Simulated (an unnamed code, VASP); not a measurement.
## One calculation of AlGa2, two programs

```
Al Ga
1.0
     2.87041    0.00000    0.00000
    -1.43520    2.48585    0.00000
     0.00000    0.00000   19.70288
Al Ga
2 4
Direct
  0.00000 0.00000 0.00000
  0.00000 0.00000 0.50000
  0.33333 0.66667 0.93634
  0.33333 0.66667 0.56366
  0.66667 0.33333 0.06366
  0.66667 0.33333 0.43634
```

Change from the starting cell: species swapped into the VS2 type (P6_3/mmc, No. 194).

Alike in both runs: task relaxation of cell and atoms; functional PBE; k mesh 6 × 6 × 1; occupations gaussian, width 0.1 eV; no spin polarisation.

|  | VASP | unnamed code |
| --- | --- | --- |
| version | VASP 6.6.1 | unnamed code |
| potentials or method | VASP PAW PBE potentials, release 64 (Al, Ga_d) | scalar-relativistic, plane waves, PAW |
| plane-wave cutoff (eV) | 600 | 420 |
| valence electrons in the cell | 58 | 58 |

The unnamed code gave:

| Quantity | Value |
| --- | --- |
| gap on the k mesh at the Fermi level, each at its own relaxed structure (eV) | none |
| relaxed volume (Å³/atom) | 18.14 |
| relaxed length of the cell vector where the two differ most in proportion (Å) | 13.832 |

Problem. Which values does VASP return?

Solution. gap on the k mesh at the Fermi level, each at its own relaxed structure (eV): none; relaxed volume (Å³/atom): 32.90; relaxed length of the cell vector where the two differ most in proportion (Å): 27.097.

A gap of «none» marks a metal or a gap that the smearing closes. One of these differences is far larger than is usual between the two programs; its cause wasn't traced.

The k mesh is coarse, so the values compare programs but aren't converged. Noted on VASP's run: the volume moved by over 15 %.

Time and hardware:

- unnamed code: 62 s of wall time on 1 thread of an AMD EPYC 7R43 (Zen 3), started by `dft run input.yaml --threads 1 --pin off --max-ram 2560MiB --backend cpu --events-out ev --progress --plain --runs-dir out`.

Each time is that of a single run on a host shared with other jobs, which can slow it. The unnamed code's time covers its whole relaxation, of 22 steps. The unnamed code was a development build.
